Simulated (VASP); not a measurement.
# SnTe (Fm-3m) in VASP: notebook

The runs below take SnTe through single point, relaxation of cell and atoms, with PBEsol.

All numbers are computed with VASP 6.6.1; they aren't measurements. Logs are shortened: lines on timing, memory, paths and dates and some standing lists are left out, and cuts for length are marked.

## Step 1: The cell of the first run

The structure is cubic, space group Fm-3m (No. 225). Conventional cell: a = 5.879 Å, b = 5.879 Å, c = 5.879 Å, α = 90.00°, β = 90.00°, γ = 90.00°. Within 3.9 Å of Sn (site symmetry m-3m) lie 6 Te at 2.94 Å. Te (site symmetry m-3m) has 6 Sn at 2.94 Å within 3.9 Å.

## Step 2: Single point, PBEsol

The input, INCAR:

```
ALGO     = Normal         # electronic algorithm
EDIFF    = 1E-6           # SCF threshold, eV
ENCUT    = 500            # plane-wave cutoff, eV
GGA      = PS             # functional
GGA_COMPAT= F            
ISIF     = 2              # what is computed and relaxed
ISMEAR   = 0              # smearing method
LASPH    = T              # aspherical terms in the spheres
LCHARG   = F              # write CHGCAR
LREAL    = F              # projectors in reciprocal space
LWAVE    = F              # write WAVECAR
NBANDS   = 17             # bands
NELM     = 120            # most SCF steps
PREC     = Accurate       # precision mode
SIGMA    = 0.01           # smearing width, eV
```

The input, KPOINTS:

```
k-points
0
Gamma
  10 10 10
```

The input, POSCAR:

```
SnTe
1.0
    2.9395246190      2.9395246190      0.0000000000
   -2.9395246190      2.9395246190      0.0000000000
    0.0000000000      2.9395246190      2.9395246190
Sn Te
1 1
Direct
    0.0000000000      0.0000000000      0.0000000000
    0.5000000000      0.5000000000      0.0000000000
```

Potentials or basis: VASP PAW PBE potentials, release 64 (Sn_d, Te).

On the command line:

```bash
> cat potpaw_PBE.64/Sn_d/POTCAR potpaw_PBE.64/Te/POTCAR > POTCAR
> mpirun -np 1 vasp_std > vasp.out
```

OUTCAR:

```text
EDIFF = 1E-6
   ENCUT = 500
   GGA = PS
   ISIF = 2
   ISMEAR = 0
   LASPH = T
   LREAL = F
   NELM = 120
   PREC = Accurate

 ion  position               nearest neighbor table
   1  0.000  0.000  0.000-   2 2.94   2 2.94   2 2.94   2 2.94   2 2.94   2 2.94
   2  0.500  0.500  0.000-   1 2.94   1 2.94   1 2.94   1 2.94   1 2.94   1 2.94

  LATTYP: Found a face centered cubic cell.
 ALAT       =     5.8790492380

  Lattice vectors:

 A1 = (   0.0000000000,   2.9395246190,   2.9395246190)
 A2 = (   2.9395246190,   0.0000000000,   2.9395246190)
 A3 = (   2.9395246190,   2.9395246190,   0.0000000000)

Analysis of symmetry for initial positions (statically):
=====================================================================
 Subroutine PRICEL returns:
 Original cell was already a primitive cell.

 Routine SETGRP: Setting up the symmetry group for a
 face centered cubic supercell.

 Subroutine GETGRP returns: Found 48 space group operations
 (whereof 48 operations were pure point group operations)
 out of a pool of 48 trial point group operations.

The static configuration has the point symmetry O_h .

Analysis of symmetry for dynamics (positions and initial velocities):
=====================================================================
 Subroutine PRICEL returns:
 Original cell was already a primitive cell.

 Routine SETGRP: Setting up the symmetry group for a
 face centered cubic supercell.

 Subroutine GETGRP returns: Found 48 space group operations
 (whereof 48 operations were pure point group operations)
 out of a pool of 48 trial point group operations.

The dynamic configuration has the point symmetry O_h .

 Subroutine INISYM returns: Found 48 space group operations
 (whereof 48 operations are pure point group operations),
 and found     1 'primitive' translations

----------------------------------------------------------------------------------------

                                     Primitive cell

  volume of cell :      50.7997

  direct lattice vectors                    reciprocal lattice vectors
     2.939524619  2.939524619  0.000000000     0.170095531  0.170095531 -0.170095531
    -2.939524619  2.939524619  0.000000000    -0.170095531  0.170095531 -0.170095531
     0.000000000  2.939524619  2.939524619     0.000000000  0.000000000  0.340191061

  length of vectors
     4.157115583  4.157115583  4.157115583     0.294614101  0.294614101  0.340191061

  position of ions in fractional coordinates (direct lattice)
     0.000000000  0.000000000  0.000000000
     0.500000000  0.500000000  0.000000000

  ion indices of the primitive-cell ions
   primitive index   ion index
                 1           1
                 2           2

----------------------------------------------------------------------------------------

 KPOINTS: k-points

Automatic generation of k-mesh.
 Grid dimensions read from file:
 generate k-points for:   10   10   10

 Generating k-lattice:

  Cartesian coordinates                     Fractional coordinates (reciprocal lattice)
     0.017009553  0.017009553 -0.017009553     0.100000000  0.000000000  0.000000000
    -0.017009553  0.017009553 -0.017009553     0.000000000  0.100000000  0.000000000
     0.000000000  0.000000000  0.034019106     0.000000000  0.000000000  0.100000000

  Length of vectors
     0.029461410  0.029461410  0.034019106

  Shift w.r.t. Gamma in fractional coordinates (k-lattice)
     0.000000000  0.000000000  0.000000000

 Subroutine IBZKPT returns following result:
 ===========================================

 Found     47 irreducible k-points:

 Following reciprocal coordinates:
            Coordinates               Weight
  0.000000  0.000000  0.000000      1.000000
  0.100000  0.000000  0.000000      8.000000
  0.200000  0.000000  0.000000      8.000000
  0.300000  0.000000  0.000000      8.000000
  0.400000  0.000000  0.000000      8.000000
  0.500000  0.000000  0.000000      4.000000
[... 16 lines left out ...]
  0.300000  0.300000  0.000000     12.000000
  0.400000  0.300000  0.000000     24.000000
 [... further k-points ...]
   k-points           NKPTS =     47   k-points in BZ     NKDIM =     47   number of bands    NBANDS=     17
   number of dos      NEDOS =    301   number of ions     NIONS =      2
   total plane-waves  NPLWV =  27000
   dimension x,y,z NGX =    30 NGY =   30 NGZ =   30
   dimension x,y,z NGXF=    60 NGYF=   60 NGZF=   60
   ions per type =               1   1
   NGX,Y,Z   is equivalent  to a cutoff of  12.00, 12.00, 12.00 a.u.
   NGXF,Y,Z  is equivalent  to a cutoff of  23.99, 23.99, 23.99 a.u.
 SYSTEM =  unknown system
   PREC   = accura    normal or accurate (medium, high low for compatibility)
   ISTART =      0    job   : 0-new  1-cont  2-samecut
   ICHARG =      2    charge: 1-file 2-atom 10-const
   ISPIN  =      1    spin polarized calculation?
   LNONCOLLINEAR =      F non collinear calculations
   LSORBIT =      F    spin-orbit coupling
   LASPH  =      T    aspherical Exc in radial PAW
   ENCUT  =  500.0 eV  36.75 Ry    6.06 a.u.   7.58  7.58  7.58*2*pi/ulx,y,z
   NELM   =    120;   NELMIN=  2; NELMDL= -5     # of ELM steps
   EDIFF  = 0.1E-05   stopping-criterion for ELM
   LREAL  =      F    real-space projection
   EDIFFG = 0.1E-04   stopping-criterion for IOM
   NSW    =      0    number of steps for IOM
   IBRION =     -1    ionic relax: 0-MD 1-quasi-New 2-CG
   NFREE  =      0    steps in history (QN), initial steepest desc. (CG)
   ISIF   =      2    stress and relaxation
   ISYM   =      2    0-nonsym 1-usesym 2-fastsym
   POTIM  = 0.5000    time-step for ionic-motion
   TEBEG  =    0.0;   TEEND  =   0.0 temperature during run
   PSTRESS=    0.0 pullay stress
   NELECT =      20.0000    total number of electrons
   NUPDOWN=      -1.0000    fix difference up-down
   EMIN   =  10.00;   EMAX   =-10.00  energy-range for DOS
   EFERMI =   0.00;   METHOD = LEGACY
   ISMEAR =     0;   SIGMA  =   0.01  broadening in eV -4-tet -1-fermi 0-gaus
   EFERMI_NEDOS =   21; number of points for ismear=-14 and -15
   IALGO  =     38    algorithm
   IMIX   =      4    mixing-type and parameters
     AMIX     =   0.40;   BMIX     =  1.00
     AMIX_MAG =   1.60;   BMIX_MAG =  1.00
  volume/ion in A,a.u.               =      25.40       171.41
  Fermi-wavevector in a.u.,A,eV,Ry     =   1.199861  2.267409 19.587862  1.439667
  Thomas-Fermi vector in A             =   2.335713
   LORBIT       =      0    0 simple, 1 ext, 2 COOP (PROOUT), +10 PAW based schemes
   GGA     = PS    functional components
   LHFCALC =     F    Hartree Fock is set to
   AEXX    =    0.0000 exact exchange contribution
   IVDW    =     0    specifies the selected vdW correction
   LEPSILON=     F    determine dielectric tensor
   LRPA    =     F    only Hartree local field effects (RPA)
 non-spin polarized calculation
 Gauss-broadening in eV      SIGMA  =   0.01
  energy-cutoff  :      500.00
  volume of cell :       50.80
 maximum number of plane-waves:      1308
   NGX = 15   NGY = 15   NGZ = 15

 number of electron      20.0000011 magnetization

 Free energy of the ion-electron system (eV)
  ---------------------------------------------------
  ext. energy  EPLUGINS =         0.00000000
  ---------------------------------------------------
  free energy    TOTEN  =        -7.89208589 eV

  energy without entropy =       -7.89207676  energy(sigma->0) =       -7.89208133

 E-fermi :   9.6341     XC(G=0): -10.6070

 val. band max:        9.6158834576   @ k =   0.3000   0.1000   0.0000
 cond. band min:       9.6494836190   @ k =   0.5000   0.0000   0.0000
 fundamental gap:      0.0336001614
 Fermi energy:         9.6341166717

 k-point     1 :       0.0000    0.0000    0.0000
  band No.  band energies     occupation
      1     -12.3017      2.00000
      2     -12.3017      2.00000
      3     -12.2786      2.00000
      4     -12.2786      2.00000
      5     -12.2786      2.00000
      6      -4.8894      2.00000
[... 9 lines left out ...]
     16      14.0082      0.00000
     17      15.7208      0.00000

 k-point     2 :       0.1000    0.0000    0.0000
  band No.  band energies     occupation
      1     -12.3030      2.00000
      2     -12.3030      2.00000
      3     -12.2785      2.00000
      4     -12.2773      2.00000
      5     -12.2773      2.00000
      6      -4.7763      2.00000
[... 9 lines left out ...]
     16      14.2698      0.00000
     17      16.6956      0.00000

 k-point     3 :       0.2000    0.0000    0.0000
  band No.  band energies     occupation
      1     -12.3067      2.00000
      2     -12.3067      2.00000
      3     -12.2779      2.00000
      4     -12.2734      2.00000
      5     -12.2734      2.00000
      6      -4.4444      2.00000
[... 9 lines left out ...]
     16      14.9508      0.00000
     17      18.7047      0.00000

 k-point     4 :       0.3000    0.0000    0.0000
  band No.  band energies     occupation
      1     -12.3117      2.00000
      2     -12.3117      2.00000
      3     -12.2773      2.00000
      4     -12.2680      2.00000
      5     -12.2680      2.00000
      6      -3.9257      2.00000
[... 9 lines left out ...]
     16      16.0148      0.00000
     17      21.2015      0.00000

 k-point     5 :       0.4000    0.0000    0.0000
  band No.  band energies     occupation
      1     -12.3160      2.00000
      2     -12.3160      2.00000
      3     -12.2769      2.00000
      4     -12.2635      2.00000
      5     -12.2635      2.00000
      6      -3.3273      2.00000
[... 9 lines left out ...]
     16      17.4026      0.00000
     17      20.7898      0.00000

 k-point     6 :       0.5000    0.0000    0.0000
  band No.  band energies     occupation
      1     -12.3177      2.00000
      2     -12.3177      2.00000
      3     -12.2767      2.00000
      4     -12.2618      2.00000
      5     -12.2618      2.00000
      6      -2.9995      2.00000
[... 9 lines left out ...]
     16      18.7316      0.00000
     17      19.2987      0.00000

 k-point     7 :       0.1000    0.1000    0.0000
  band No.  band energies     occupation
      1     -12.3069      2.00000
      2     -12.3031      2.00000
      3     -12.2785      2.00000
      4     -12.2759      2.00000
      5     -12.2740      2.00000
      6      -4.5897      2.00000
[... 9 lines left out ...]
     16      15.3301      0.00000
     17      17.4129      0.00000

 k-point     8 :       0.2000    0.1000    0.0000
  band No.  band energies     occupation
      1     -12.3114      2.00000
      2     -12.3070      2.00000
      3     -12.2776      2.00000
      4     -12.2722      2.00000
      5     -12.2694      2.00000
      6      -4.1929      2.00000
[... 9 lines left out ...]
     16      16.6190      0.00000
     17      18.5030      0.00000
[... 203 lines left out ...]
      1     -12.3304      2.00000
      2     -12.3075      2.00000
      3     -12.2766      2.00000
      4     -12.2637      2.00000
      5     -12.2588      2.00000
      6      -2.8587      2.00000
[... 9 lines left out ...]
     16      18.8524      0.00000
     17      19.9948      0.00000

 k-point    20 :      -0.4000    0.2000    0.0000
  band No.  band energies     occupation
      1     -12.3303      2.00000
      2     -12.3021      2.00000
      3     -12.2806      2.00000
      4     -12.2638      2.00000
      5     -12.2606      2.00000
      6      -3.3711      2.00000
[... 9 lines left out ...]
     16      18.6103      0.00000
     17      20.1262      0.00000

 k-point    21 :      -0.3000    0.2000    0.0000
  band No.  band energies     occupation
      1     -12.3259      2.00000
      2     -12.2981      2.00000
      3     -12.2828      2.00000
      4     -12.2661      2.00000
      5     -12.2651      2.00000
      6      -3.9051      2.00000
[... 9 lines left out ...]
     16      17.3499      0.00000
     17      18.3978      0.00000

 k-point    22 :      -0.2000    0.2000    0.0000
  band No.  band energies     occupation
      1     -12.3186      2.00000
      2     -12.2976      2.00000
      3     -12.2824      2.00000
      4     -12.2698      2.00000
      5     -12.2698      2.00000
      6      -4.2928      2.00000
[... 9 lines left out ...]
     16      16.4148      0.00000
     17      17.2216      0.00000

 k-point    23 :       0.3000    0.3000    0.0000
  band No.  band energies     occupation
      1     -12.3285      2.00000
      2     -12.3107      2.00000
      3     -12.2705      2.00000
      4     -12.2672      2.00000
      5     -12.2605      2.00000
      6      -2.7181      2.00000
[... 9 lines left out ...]
     16      16.9379      0.00000
     17      19.7517      0.00000

 k-point    24 :       0.4000    0.3000    0.0000
  band No.  band energies     occupation
      1     -12.3375      2.00000
      2     -12.3049      2.00000
      3     -12.2766      2.00000
      4     -12.2619      2.00000
      5     -12.2569      2.00000
      6      -2.4791      2.00000
[... 9 lines left out ...]
     16      17.6946      0.00000
     17      21.0093      0.00000

 [... further k-points ...]

------------------------ aborting loop because EDIFF is reached ----------------------------------------

  FORCE on cell =-STRESS in cart. coord.  units (eV):
  Direction    XX          YY          ZZ          XY          YZ          ZX
  --------------------------------------------------------------------------------------
  -------------------------------------------------------------------------------------
  Total        4.7638272      4.7638272      4.7638272      0.0000000     -0.0000000      0.0000000
  in kB      150.2468160    150.2468160    150.2468160      0.0000000     -0.0000000      0.0000000
  external PRESSURE =     150.2468160 kB  Pullay stress =       0.0000000 kB

 VOLUME and BASIS-vectors are now :
 -----------------------------------------------------------------------------
  energy-cutoff  :      500.00
  volume of cell :       50.80
      direct lattice vectors                 reciprocal lattice vectors
     2.939524619  2.939524619  0.000000000     0.170095531  0.170095531 -0.170095531
    -2.939524619  2.939524619  0.000000000    -0.170095531  0.170095531 -0.170095531
     0.000000000  2.939524619  2.939524619     0.000000000  0.000000000  0.340191061

 POSITION                                       TOTAL-FORCE (eV/Angst)
 -----------------------------------------------------------------------------------
      0.00000      0.00000      0.00000         0.000000     -0.000000      0.000000
      0.00000      2.93952      0.00000        -0.000000      0.000000      0.000000
 -----------------------------------------------------------------------------------
    total drift:                               -0.000000     -0.000000      0.000000

  FREE ENERGIE OF THE ION-ELECTRON SYSTEM (eV)
  ---------------------------------------------------
  free  energy   TOTEN  =        -7.8920858915 eV

  energy  without entropy=       -7.8920767628  energy(sigma->0) =       -7.89208133
```

It took 50 s on 1 thread of Intel Xeon (Emerald Rapids), shared host; peak memory 0.19 GiB.

What came out:

| Property | Result |
| --- | --- |
| Free energy | -7.8921 eV |
| Pressure | 15.0 GPa |
| Band gap on the k mesh | 0.03 eV (least direct gap 0.16 eV) |

Caveat: the cell stands under pressure; semilocal functionals underestimate gaps, and a narrow one can read as zero; the PAW data sets were made with another functional, which shifts forces and pressure a little; spin-orbit coupling is left out, which moves the levels of the heavy elements.

## Step 3: Relaxation of cell and atoms, PBEsol, target pressure 4 GPa, at which the enthalpy is minimised

This run uses another cell than the first one, of 31.08 Å³/atom.

The input, INCAR:

```
PREC = Accurate ; ENCUT = 500
EDIFF = 1E-7 ; ISMEAR = 0
SIGMA = 0.01 ; LREAL = F
LASPH = T ; NELM = 120
ALGO = Normal ; ISIF = 3
LWAVE = F ; LCHARG = F
GGA = PS ; IBRION = 2
NSW = 100 ; EDIFFG = -0.002
PSTRESS = 40.0 ; GGA_COMPAT = F
NELMIN = 4
```

The input, KPOINTS:

```
Automatic mesh
0
Gamma
  10 10 10
```

The input, POSCAR:

```
SnTe
1.0
    3.1442354006      3.1442354006      0.0000000000
   -3.1442354006      3.1442354006      0.0000000000
    0.0000000000      3.1442354006      3.1442354006
Sn Te
1 1
Direct
    0.0000000000      0.0000000000      0.0000000000
    0.5000000000      0.5000000000      0.0000000000
```

Potentials or basis: VASP PAW PBE potentials, release 64 (Sn_d, Te).

On the command line:

```bash
> cat potpaw_PBE.64/Sn_d/POTCAR potpaw_PBE.64/Te/POTCAR > POTCAR
> mpirun -np 1 vasp_std > vasp.out
```

Wall time 5.6 min (1 thread of Intel Xeon 8481C, shared host); peak memory 0.22 GiB.

Results (log left out):

| Item | Value |
| --- | --- |
| Free energy | -8.2888 eV |
| Relaxed volume | 28.94 Å³/atom |
| Relaxed cell | a = 4.342 Å, b = 4.342 Å, c = 4.342 Å, α = 60.00°, β = 60.00°, γ = 90.00° |
| Space group after relaxing (to 0.1 Å) | Fm-3m (No. 225) |
| Energy change on relaxing (the run minimises the enthalpy) | +25.1 meV/atom |
| Ionic steps | 14 |
| Pressure after relaxing | 4.0 GPa |
| Band gap on the k mesh | 0.32 eV |

The path:
| step | energy change (eV) | largest force (eV/Å) | pressure (GPa) | volume (Å³) |
| --- | --- | --- | --- | --- |
| 1 | 0.0000 | 0.0000 | 0.00 | 62.17 |
| 2 | 0.1326 | 0.0000 | 7.01 | 55.45 |
| 3 | 0.0501 | 0.0000 | 4.02 | 57.87 |
| 4 | 0.0480 | 0.0000 | 3.89 | 57.96 |
| 5 | 0.0481 | 0.0000 | 3.90 | 57.95 |
| 6 | 0.0484 | 0.0000 | 3.92 | 57.94 |
| 7 | 0.0484 | 0.0000 | 3.91 | 57.94 |
| 8 | 0.0484 | 0.0000 | 3.91 | 57.94 |
| 9 | 0.0484 | 0.0000 | 3.91 | 57.94 |
| 10 | 0.0485 | 0.0000 | 3.92 | 57.94 |
| 11 | 0.0486 | 0.0000 | 3.93 | 57.93 |
| 12 | 0.0488 | 0.0000 | 3.94 | 57.93 |
| 13 | 0.0493 | 0.0000 | 3.95 | 57.91 |
| 14 | 0.0502 | 0.0000 | 3.99 | 57.87 |

Final structure:
```
Sn Te
1.0
     3.07005    3.07005    0.00000
    -3.07005    3.07005    0.00000
     0.00000    3.07005    3.07005
Sn Te
1 1
Direct
  0.00000 0.00000 0.00000
  0.50000 0.50000 0.00000
```

Levels at points of the mesh, in eV from the valence-band top:
```
           k point  band 7  band 8  band 9  band 10  band 11  band 12  band 13  band 14
(0.00, 0.00, 0.00)   -4.28   -2.25   -2.25    -2.25     3.60     3.60     3.60     4.68
(0.50, 0.00, 0.00)   -8.71   -1.89   -1.89     0.00     0.32     0.32     0.38     8.00
(0.50, 0.50, 0.00)   -6.46   -6.08   -4.04    -4.04     1.88     5.41     5.41     7.08
```

Caveat: the cell is relaxed towards a set pressure, so the run minimises the enthalpy, not the energy; semilocal functionals underestimate gaps, and a narrow one can read as zero; the PAW data sets were made with another functional, which shifts forces and pressure a little; spin-orbit coupling is left out, which moves the levels of the heavy elements.
